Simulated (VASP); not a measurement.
Wanted: the native input for a VASP 6.6.1 run.

- Task: single point
- Functional: PBE
- Potentials or basis: VASP PAW PBE potentials, release 64 (Pr, B, Br)
- Cutoff: 520 eV
- k mesh: 6 × 6 × 6
- Occupations: gaussian, width 0.1 eV
- Spin: no spin polarisation
- Dipole correction: no
- Further INCAR settings: ALGO = Normal; EDIFF = 1e-06; NBANDS = 34

The structure of Pr2BBr3 lies in POSCAR:

```
Pr2BBr3
1.0
   -2.3862331200      2.3862331200      6.0494290500
    2.3862331200     -2.3862331200      6.0494290500
    2.3862331200      2.3862331200     -6.0494290500
Pr B Br
2 1 3
Direct
    0.6907110200      0.6907110200      0.0000000000
    0.3092889800      0.3092889800      0.0000000000
    0.0000000000      0.0000000000      0.0000000000
    0.7500000000      0.2500000000      0.5000000000
    0.5000000000      0.5000000000      0.0000000000
    0.2500000000      0.7500000000      0.5000000000
```

The cell was built from a structure type or drawn by symmetry, and may not be a known phase.

The input as run:

INCAR

```
SYSTEM = Pr2BBr3
  PREC = Accurate
  ENCUT = 520
  EDIFF = 1E-6
  ISMEAR = 0
  SIGMA = 0.1
  LREAL = .FALSE.
  LASPH = .TRUE.
  NELM = 100
  ALGO = Normal
  ISIF = 2
  LWAVE = .FALSE.
  LCHARG = .FALSE.
  GGA = PE
  NBANDS = 34
```

KPOINTS

```
regular mesh
0
G
  6 6 6
  0 0 0
```

Potentials or basis: VASP PAW PBE potentials, release 64 (Pr, B, Br).

Run with:

```sh
$ cat potpaw_PBE.64/Pr/POTCAR potpaw_PBE.64/B/POTCAR potpaw_PBE.64/Br/POTCAR > POTCAR
$ mpirun -np 1 vasp_std > vasp.out
```

Results of the run:

```yaml
Pressure: 40.4 GPa
Largest_force: 3.631 eV/Å
Band_gap_on_the_k_mesh: zero (bands 25 and 26 overlap by 0.16 eV)
```

Caveat: the cell stands under pressure; spin-orbit coupling is left out, which moves the levels of the heavy elements; the run has no spin polarisation; semilocal functionals describe open f shells poorly, which spoils levels, moments and volumes; forces of over 1 eV/Å act on the atoms, so gaps and moduli don't describe the material at rest.

Wall time 5.7 min on 1 thread of Intel(R) Xeon(R) 6975P-C (Granite Rapids), on a shared host, peak memory 0.46 GiB.
